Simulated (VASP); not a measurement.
A run of VASP 6.6.1:

File INCAR:

```
  ALGO = Normal
  EDIFF = 1E-7
  EDIFFG = -0.01
  ENCUT = 600
  GGA = CA
  GGA_COMPAT = F
  IBRION = 2
  ISIF = 3
  ISMEAR = 0
  LASPH = T
  LCHARG = F
  LREAL = F
  LWAVE = F
  NELM = 120
  NELMIN = 4
  NSW = 80
  PREC = Accurate
  PSTRESS = 200.0
  SIGMA = 0.01
```

File KPOINTS:

```
k-points
0
Gamma
  4 4 4
```

POSCAR

```
KCdF3
1.0
    4.3820890000      0.0000000000      0.0000000000
    0.0000000000      4.3820890000      0.0000000000
    0.0000000000      0.0000000000      4.3820890000
K Cd F
1 1 3
Direct
    0.0000000000      0.0000000000      0.0000000000
    0.5000000000      0.5000000000      0.5000000000
    0.0000000000      0.5000000000      0.5000000000
    0.5000000000      0.0000000000      0.5000000000
    0.5000000000      0.5000000000      0.0000000000
```

Potentials or basis: VASP PAW LDA potentials, release 64 (K_sv, Cd, F).

Run with:

```bash
$ cat potpaw_LDA.64/K_sv/POTCAR potpaw_LDA.64/Cd/POTCAR potpaw_LDA.64/F/POTCAR > POTCAR
$ mpirun -np 1 vasp_std > vasp.out
```

Hardware: 1 thread of Intel(R) Xeon(R) Processor (Emerald Rapids) (shared host).

How long does it take, and how much memory?

It took 63 s on 1 thread of Intel(R) Xeon(R) Processor (Emerald Rapids), with other jobs on the host, peak memory 0.2 GiB. Counts: scf iterations 47, k points 10, ion steps 4.
